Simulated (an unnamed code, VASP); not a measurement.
## One calculation of HfMoC2, two programs

The input INCAR:

```
SYSTEM = HfMoC2
  PREC = Accurate
  ENCUT = 520
  EDIFF = 1E-6
  ISMEAR = 0
  SIGMA = 0.2
  LREAL = .False.
  LASPH = .True.
  NELM = 100
  ALGO = Normal
  ISIF = 2
  LWAVE = .False.
  LCHARG = .False.
  GGA = PE
  NBANDS = 42
```

Contents of KPOINTS:

```
Automatic mesh
0
Gamma
  8 4 8
  0 0 0
```

The input POSCAR:

```
HfMoC2
1.0
   -3.1718800244      0.0000000000      0.0000000000
    0.0000000000      5.4938573578      0.0000000000
    1.5859400122     -0.9156428930     -5.2085779000
Hf Mo C
2 2 4
Direct
    0.0000000000      0.0000000000      0.0000000000
    0.5000000000      0.5000000000      0.0000000000
    0.2500000000      0.7500000000      0.5000000000
    0.7500000000      0.2500000000      0.5000000000
    0.6305650000      0.8768550000      0.2611300000
    0.1305650000      0.3768550000      0.2611300000
    0.8694350000      0.6231450000      0.7388700000
    0.3694350000      0.1231450000      0.7388700000
```

Input for the unnamed code:

```yaml
crystal:
  lattice:
    - [-3.1718800244, 0.0, 0.0]
    - [0.0, 5.4938573578, 0.0]
    - [1.5859400122, -0.915642893, -5.2085779]
  atoms:
    - { symbol: Hf, position: [0.0, 0.0, 0.0] }
    - { symbol: Hf, position: [0.5, 0.5, 0.0] }
    - { symbol: Mo, position: [0.25, 0.75, 0.5] }
    - { symbol: Mo, position: [0.75, 0.25, 0.5] }
    - { symbol: C, position: [0.630565, 0.876855, 0.26113] }
    - { symbol: C, position: [0.130565, 0.376855, 0.26113] }
    - { symbol: C, position: [0.869435, 0.623145, 0.73887] }
    - { symbol: C, position: [0.369435, 0.123145, 0.73887] }
basis:
  ecutwfc: 420
kpoints:
  mp_grid: { grid: [8, 4, 8] }
hamiltonian:
  xc: pbe
scf:
  occupations: { method: gaussian, width: 0.2 }
  lower_state_search: "off"
output:
  forces: true
  stress: true
  eigenvalues: true
```

Alike in both runs: task single point; functional PBE; k mesh 8 × 4 × 8; occupations gaussian, width 0.2 eV; no spin polarisation.

```csv
,VASP,unnamed code
version,VASP 6.6.1,unnamed code
potentials or method,"VASP PAW PBE potentials, release 64 (Hf_pv, Mo_sv, C), cutoff 520 eV","scalar-relativistic, plane waves, PAW"
valence electrons in the cell,64,96
```

```tsv
	VASP	unnamed code	unnamed code less VASP
gap on the k mesh at the Fermi level (eV)	none	none	-
pressure (GPa)	-0.3	0.1	+0.37
traceless stress, the component that is largest in VASP (GPa)	0.14	0.13	-0.012
rms of the force components (eV/Å)	0.015	0.004	-0.0105
```

Atom by atom the forces differ by 0.017 eV/Å (rms over components). A gap of «none» marks a metal or a gap that the smearing closes. The functional is the same, so the differences come from potentials, cutoffs and numerics. VASP's potentials hold 64 valence electrons a cell and the unnamed code's 96, so a difference there can come from the potentials and not from the codes.

Neither program's run includes spin-orbit coupling.

How long it took:

|  | unnamed code | VASP |
| --- | --- | --- |
| wall time | 24 s | not given |
| run on | 1 thread | 1 core |
| processor | Arm Neoverse V1 | Intel Xeon 6975P-C (Granite Rapids) |
| launch command | `dft run input.yaml --threads 1 --pin off --max-ram 3072MiB --backend cpu --events-out ev --progress --plain --runs-dir out` | `mpirun -np 1 vasp_std > vasp.out` |

Each time is that of a single run on a host shared with other jobs, which can slow it. A time includes anything else that the run computed. The unnamed code was a development build.
